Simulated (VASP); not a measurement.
# Cr (Im-3m) in VASP: notebook

Runs on Cr. Level: r2SCAN. Tasks: single point.

All numbers are computed with VASP 6.6.1; they aren't measurements. Logs are shortened: lines on timing, memory, paths and dates and some standing lists are left out, and cuts for length are marked.

### Step 1. The cell of the first run

Symmetry: Im-3m, No. 229, cubic system. Conventional cell: a = 2.830 Å, b = 2.830 Å, c = 2.830 Å, α = 90.00°, β = 90.00°, γ = 90.00°. Cr (site symmetry m-3m) has 14 Cr at 2.45 to 2.83 Å within 3.2 Å.

### Step 2. Single point, r2SCAN

File POSCAR:

```
Cr
1.0
   -1.4149597590      1.4149597590      1.4149597590
    1.4149597590     -1.4149597590      1.4149597590
    1.4149597590      1.4149597590     -1.4149597590
Cr
1
Direct
    0.0000000000      0.0000000000      0.0000000000
```

File INCAR.step1:

```
PREC = Accurate
ENCUT = 550
ISMEAR = -1
SIGMA = 0.3
LREAL = False
LASPH = True
NELM = 120
NBANDS = 12
GGA = PE
ALGO = Normal
EDIFF = 1E-5
LWAVE = True
LCHARG = False
GGA_COMPAT = False
```

File INCAR.step2:

```
PREC = Accurate
ENCUT = 550
EDIFF = 1E-6
ISMEAR = -1
SIGMA = 0.3
LREAL = False
LASPH = True
NELM = 120
ALGO = Normal
ISIF = 2
LWAVE = False
LCHARG = True
METAGGA = R2SCAN
LMIXTAU = True
LELF = True
LVHAR = True
NBANDS = 12
ISTART = 1
GGA_COMPAT = False
```

File KPOINTS:

```
regular mesh
0
Gamma
  15 15 15
```

Potentials or basis: VASP PAW PBE potentials, release 64 (Cr_pv).

Started as:

```sh
> cat potpaw_PBE.64/Cr_pv/POTCAR > POTCAR
> cp INCAR.step1 INCAR
> mpirun -np 1 vasp_std > vasp.out
> cp INCAR.step2 INCAR
> mpirun -np 1 vasp_std > vasp.out
```

OUTCAR:

```text
PREC = Accurate
   ENCUT = 550
   EDIFF = 1E-6
   ISMEAR = -1
   LREAL = False
   LASPH = True
   NELM = 120
   ISIF = 2
   METAGGA = R2SCAN
   ISTART = 1

 ion  position               nearest neighbor table
   1  0.000  0.000  0.000-

  LATTYP: Found a body centered cubic cell.
 ALAT       =     2.8299195180

  Lattice vectors:

 A1 = (  -1.4149597590,   1.4149597590,   1.4149597590)
 A2 = (   1.4149597590,  -1.4149597590,   1.4149597590)
 A3 = (   1.4149597590,   1.4149597590,  -1.4149597590)

Analysis of symmetry for initial positions (statically):
=====================================================================
 Subroutine PRICEL returns:
 Original cell was already a primitive cell.

 Routine SETGRP: Setting up the symmetry group for a
 body centered cubic supercell.

 Subroutine GETGRP returns: Found 48 space group operations
 (whereof 48 operations were pure point group operations)
 out of a pool of 48 trial point group operations.

The static configuration has the point symmetry O_h .

Analysis of symmetry for dynamics (positions and initial velocities):
=====================================================================
 Subroutine PRICEL returns:
 Original cell was already a primitive cell.

 Routine SETGRP: Setting up the symmetry group for a
 body centered cubic supercell.

 Subroutine GETGRP returns: Found 48 space group operations
 (whereof 48 operations were pure point group operations)
 out of a pool of 48 trial point group operations.

The dynamic configuration has the point symmetry O_h .

 Subroutine INISYM returns: Found 48 space group operations
 (whereof 48 operations are pure point group operations),
 and found     1 'primitive' translations

----------------------------------------------------------------------------------------

                                     Primitive cell

  volume of cell :      11.3316

  direct lattice vectors                    reciprocal lattice vectors
    -1.414959759  1.414959759  1.414959759     0.000000000  0.353366940  0.353366940
     1.414959759 -1.414959759  1.414959759     0.353366940  0.000000000  0.353366940
     1.414959759  1.414959759 -1.414959759     0.353366940  0.353366940  0.000000000

  length of vectors
     2.450782193  2.450782193  2.450782193     0.499736319  0.499736319  0.499736319

  position of ions in fractional coordinates (direct lattice)
     0.000000000  0.000000000  0.000000000

  ion indices of the primitive-cell ions
   primitive index   ion index
                 1           1

----------------------------------------------------------------------------------------

 KPOINTS: regular mesh

Automatic generation of k-mesh.
 Grid dimensions read from file:
 generate k-points for:   15   15   15

 Generating k-lattice:

  Cartesian coordinates                     Fractional coordinates (reciprocal lattice)
     0.000000000  0.023557796  0.023557796     0.066666667  0.000000000  0.000000000
     0.023557796  0.000000000  0.023557796     0.000000000  0.066666667  0.000000000
     0.023557796  0.023557796  0.000000000     0.000000000  0.000000000  0.066666667

  Length of vectors
     0.033315755  0.033315755  0.033315755

  Shift w.r.t. Gamma in fractional coordinates (k-lattice)
     0.000000000  0.000000000  0.000000000

 Subroutine IBZKPT returns following result:
 ===========================================

 Found    120 irreducible k-points:

 Following reciprocal coordinates:
            Coordinates               Weight
  0.000000  0.000000  0.000000      1.000000
  0.066667  0.000000  0.000000     12.000000
  0.133333  0.000000  0.000000     12.000000
  0.200000  0.000000  0.000000     12.000000
  0.266667  0.000000  0.000000     12.000000
  0.333333  0.000000  0.000000     12.000000
[... 16 lines left out ...]
  0.333333  0.200000 -0.000000     48.000000
  0.400000  0.200000  0.000000     24.000000
 [... further k-points ...]
   k-points           NKPTS =    120   k-points in BZ     NKDIM =    120   number of bands    NBANDS=     12
   number of dos      NEDOS =    301   number of ions     NIONS =      1
   total plane-waves  NPLWV =   8000
   dimension x,y,z NGX =    20 NGY =   20 NGZ =   20
   dimension x,y,z NGXF=    40 NGYF=   40 NGZF=   40
   ions per type =               1
   NGX,Y,Z   is equivalent  to a cutoff of  13.57, 13.57, 13.57 a.u.
   NGXF,Y,Z  is equivalent  to a cutoff of  27.13, 27.13, 27.13 a.u.
 SYSTEM =  unknown system
   PREC   = accura    normal or accurate (medium, high low for compatibility)
   ISTART =      1    job   : 0-new  1-cont  2-samecut
   ICHARG =      0    charge: 1-file 2-atom 10-const
   ISPIN  =      1    spin polarized calculation?
   LNONCOLLINEAR =      F non collinear calculations
   LSORBIT =      F    spin-orbit coupling
   LASPH  =      T    aspherical Exc in radial PAW
   ENCUT  =  550.0 eV  40.42 Ry    6.36 a.u.   4.69  4.69  4.69*2*pi/ulx,y,z
   NELM   =    120;   NELMIN=  2; NELMDL=  0     # of ELM steps
   EDIFF  = 0.1E-05   stopping-criterion for ELM
   LREAL  =      F    real-space projection
   EDIFFG = 0.1E-04   stopping-criterion for IOM
   NSW    =      0    number of steps for IOM
   IBRION =     -1    ionic relax: 0-MD 1-quasi-New 2-CG
   NFREE  =      0    steps in history (QN), initial steepest desc. (CG)
   ISIF   =      2    stress and relaxation
   ISYM   =      2    0-nonsym 1-usesym 2-fastsym
   POTIM  = 0.5000    time-step for ionic-motion
   TEBEG  =    0.0;   TEEND  =   0.0 temperature during run
   PSTRESS=    0.0 pullay stress
   NELECT =      12.0000    total number of electrons
   NUPDOWN=      -1.0000    fix difference up-down
   EMIN   =  10.00;   EMAX   =-10.00  energy-range for DOS
   EFERMI =   0.00;   METHOD = LEGACY
   ISMEAR =    -1;   SIGMA  =   0.30  broadening in eV -4-tet -1-fermi 0-gaus
   EFERMI_NEDOS =   21; number of points for ismear=-14 and -15
   IALGO  =     38    algorithm
   IMIX   =      4    mixing-type and parameters
     AMIX     =   0.40;   BMIX     =  1.00
     AMIX_MAG =   1.60;   BMIX_MAG =  1.00
  volume/ion in A,a.u.               =      11.33        76.47
  Fermi-wavevector in a.u.,A,eV,Ry     =   1.668673  3.153334 37.884995  2.784469
  Thomas-Fermi vector in A             =   2.754479
   LORBIT       =      0    0 simple, 1 ext, 2 COOP (PROOUT), +10 PAW based schemes
   METAGGA = R2SCAN    functional components
   LHFCALC =     F    Hartree Fock is set to
   AEXX    =    0.0000 exact exchange contribution
   IVDW    =     0    specifies the selected vdW correction
   LEPSILON=     F    determine dielectric tensor
   LRPA    =     F    only Hartree local field effects (RPA)
 non-spin polarized calculation
  energy-cutoff  :      550.00
  volume of cell :       11.33
 maximum number of plane-waves:       350
   NGX =  9   NGY =  9   NGZ =  9

 number of electron      12.0000002 magnetization

 Free energy of the ion-electron system (eV)
  ---------------------------------------------------
  ext. energy  EPLUGINS =         0.00000000
  ---------------------------------------------------
  free energy    TOTEN  =       -14.91479624 eV

  energy without entropy =      -14.66043366  energy(sigma->0) =      -14.78761495

 E-fermi :  11.1358     XC(G=0): -15.1036

 val. band max:       11.1251326956   @ k =   0.4000   0.0667   0.0667
 cond. band min:      11.1364560782   @ k =   0.4000   0.0000   0.0000
 fundamental gap:      0.0113233827
 Fermi energy:        11.1358289124

 k-point     1 :       0.0000    0.0000    0.0000
  band No.  band energies     occupation
      1     -33.0616      2.00000
      2     -33.0616      2.00000
      3     -33.0616      2.00000
      4       2.7092      2.00000
      5      10.2498      1.90084
      6      10.2498      1.90084
      7      10.2498      1.90084
      8      12.6638      0.01220
      9      12.6638      0.01220
     10      14.4694      0.00003
     11      34.4398      0.00000
     12      34.4398      0.00000

 k-point     2 :       0.0667    0.0000    0.0000
  band No.  band energies     occupation
      1     -33.1079      2.00000
      2     -33.0756      2.00000
      3     -33.0619      2.00000
      4       2.9167      2.00000
      5      10.1677      1.92368
      6      10.2344      1.90559
      7      10.3901      1.84628
      8      12.5708      0.01660
      9      12.6689      0.01200
     10      14.4689      0.00003
     11      33.9697      0.00000
     12      34.3826      0.00000

 k-point     3 :       0.1333    0.0000    0.0000
  band No.  band energies     occupation
      1     -33.2377      2.00000
      2     -33.1150      2.00000
      3     -33.0628      2.00000
      4       3.5133      2.00000
      5       9.9412      1.96339
      6      10.1600      1.92554
      7      10.7975      1.51080
      8      12.3736      0.03178
      9      12.6882      0.01125
     10      14.4676      0.00003
     11      32.6533      0.00000
     12      34.0133      0.00000
[... 286 lines left out ...]
 k-point    23 :       0.3333    0.2000   -0.0000
  band No.  band energies     occupation
      1     -33.9381      2.00000
      2     -33.4970      2.00000
      3     -33.1607      2.00000
      4       7.4161      1.99999
      5       8.6908      1.99942
      6       9.8065      1.97648
      7      12.4573      0.02414
      8      13.1639      0.00232
      9      14.4006      0.00004
     10      16.4942      0.00000
     11      22.7088      0.00000
     12      26.0992      0.00000

 k-point    24 :       0.4000    0.2000    0.0000
  band No.  band energies     occupation
      1     -33.9544      2.00000
      2     -33.5247      2.00000
      3     -33.1627      2.00000
      4       7.4020      1.99999
      5       8.6753      1.99945
      6       9.9742      1.95921
      7      12.5272      0.01917
      8      13.2029      0.00203
      9      14.3959      0.00004
     10      17.2017      0.00000
     11      21.6702      0.00000
     12      25.8747      0.00000

 [... further k-points ...]

------------------------ aborting loop because EDIFF is reached ----------------------------------------

  FORCE on cell =-STRESS in cart. coord.  units (eV):
  Direction    XX          YY          ZZ          XY          YZ          ZX
  --------------------------------------------------------------------------------------
  -------------------------------------------------------------------------------------
  Total        0.1635227      0.1635227      0.1635227     -0.0000000     -0.0000000      0.0000000
  in kB       23.1204509     23.1204509     23.1204509     -0.0000000     -0.0000000      0.0000000
  external PRESSURE =      23.1204509 kB  Pullay stress =       0.0000000 kB

 VOLUME and BASIS-vectors are now :
 -----------------------------------------------------------------------------
  energy-cutoff  :      550.00
  volume of cell :       11.33
      direct lattice vectors                 reciprocal lattice vectors
    -1.414959759  1.414959759  1.414959759     0.000000000  0.353366940  0.353366940
     1.414959759 -1.414959759  1.414959759     0.353366940  0.000000000  0.353366940
     1.414959759  1.414959759 -1.414959759     0.353366940  0.353366940  0.000000000

 POSITION                                       TOTAL-FORCE (eV/Angst)
 -----------------------------------------------------------------------------------
      0.00000      0.00000      0.00000        -0.000000      0.000000     -0.000000
 -----------------------------------------------------------------------------------
    total drift:                                0.000000     -0.000000      0.000000

  FREE ENERGIE OF THE ION-ELECTRON SYSTEM (eV)
  ---------------------------------------------------
  free  energy   TOTEN  =       -14.9147962369 eV

  energy  without entropy=      -14.6604336566  energy(sigma->0) =      -14.78761495
```

Wall time 2.5 min (1 thread of Intel Xeon 8259CL, shared host); peak memory 0.11 GiB.

Results:

```yaml
Free_energy: -14.9148 eV
Pressure: 2.3 GPa
Band_gap_on_the_k_mesh: zero (bands 6 and 7 overlap by 3.42 eV)
```

Caveat: so wide a smearing shifts energies and pressures; the PAW data sets were made with another functional, which shifts forces and pressure a little; the run has no spin polarisation. Spin polarisation is off, so any magnetic state and its effect on volume and gap are missing.

### Step 3. Single point, r2SCAN, collinear spin, antiferromagnetic start

File POSCAR:

```
Cr
1.0
    2.9636329726      0.0000000000      0.0000000000
    0.0000000000      2.9636329726      0.0000000000
    0.0000000000      0.0000000000      2.9636329726
Cr
2
Direct
    0.0000000000      0.0000000000      0.0000000000
    0.5000000000      0.5000000000      0.5000000000
```

File INCAR.step1:

```
SYSTEM = Cr
PREC = Accurate
ENCUT = 550
ISMEAR = -1
SIGMA = 0.1
LREAL = .FALSE.
LASPH = .TRUE.
NELM = 200
ISPIN = 2
MAGMOM = 2.525 -2.525
LMAXMIX = 4
NBANDS = 23
GGA = PE
ALGO = Normal
EDIFF = 1E-5
LWAVE = .TRUE.
LCHARG = .FALSE.
GGA_COMPAT = .FALSE.
```

File INCAR.step2:

```
SYSTEM = Cr
PREC = Accurate
ENCUT = 550
EDIFF = 1E-6
ISMEAR = -1
SIGMA = 0.1
LREAL = .FALSE.
LASPH = .TRUE.
NELM = 200
ALGO = Normal
ISIF = 2
LWAVE = .FALSE.
LCHARG = .TRUE.
ISPIN = 2
MAGMOM = 2.525 -2.525
LORBIT = 11
LMAXMIX = 4
METAGGA = R2SCAN
LMIXTAU = .TRUE.
LELF = .TRUE.
LVHAR = .TRUE.
NBANDS = 23
ISTART = 1
GGA_COMPAT = .FALSE.
```

File KPOINTS:

```
Automatic mesh
0
G
  6 6 6
  0 0 0
```

Potentials or basis: VASP PAW PBE potentials, release 64 (Cr_pv).

Started as:

```sh
> cat potpaw_PBE.64/Cr_pv/POTCAR > POTCAR
> cp INCAR.step1 INCAR
> mpirun -np 1 vasp_std > vasp.out
> cp INCAR.step2 INCAR
> mpirun -np 1 vasp_std > vasp.out
```

Run time: 84 s. Hardware: 1 thread of Intel Xeon 8481C, shared host; peak memory 0.16 GiB.

Results (log left out):

* Free energy: -30.1268 eV
* Pressure: -1.3 GPa
* Band gap on the k mesh: zero (filled and empty bands overlap)
* Net moment: 0.00 μB per cell
* Site moments: Cr +2.62, -2.62 μB
* Valence electrons inside the program's atomic spheres: Cr 11.07

Levels at points of the mesh, in eV from the Fermi level:
Spin up:
```
           k point  band 10  band 11  band 12  band 13  band 14  band 15
(0.00, 0.00, 0.00)    -1.60    -1.60    -1.60     0.96     1.51     1.51
(0.50, 0.00, 0.00)    -1.97    -1.97    -1.10    -0.28     0.81     1.13
(0.50, 0.50, 0.00)    -2.76     0.18     0.23     0.23     0.71     1.07
(0.50, 0.50, 0.50)    -1.45    -1.45    -1.45     0.23     0.23     0.92
```
Spin down:
| k point | band 9 | band 10 | band 11 | band 12 | band 13 | band 14 | band 15 | band 16 |
| --- | --- | --- | --- | --- | --- | --- | --- | --- |
| (0.00, 0.00, 0.00) | -4.16 | -1.60 | -1.60 | -1.60 | 0.96 | 1.51 | 1.51 | 3.03 |
| (0.50, 0.00, 0.00) | -2.71 | -1.97 | -1.97 | -1.10 | -0.28 | 0.81 | 1.13 | 1.13 |
| (0.50, 0.50, 0.00) | -2.76 | -2.76 | 0.18 | 0.23 | 0.23 | 0.71 | 1.07 | 1.70 |
| (0.50, 0.50, 0.50) | -3.46 | -1.45 | -1.45 | -1.45 | 0.23 | 0.23 | 0.92 | 3.01 |

Caveat: the antiferromagnetic order is the one typed at the start, and another may lie lower; the PAW data sets were made with another functional, which shifts forces and pressure a little.

The gap in the log of VASP goes by the Fermi energy; the results here count the filled bands.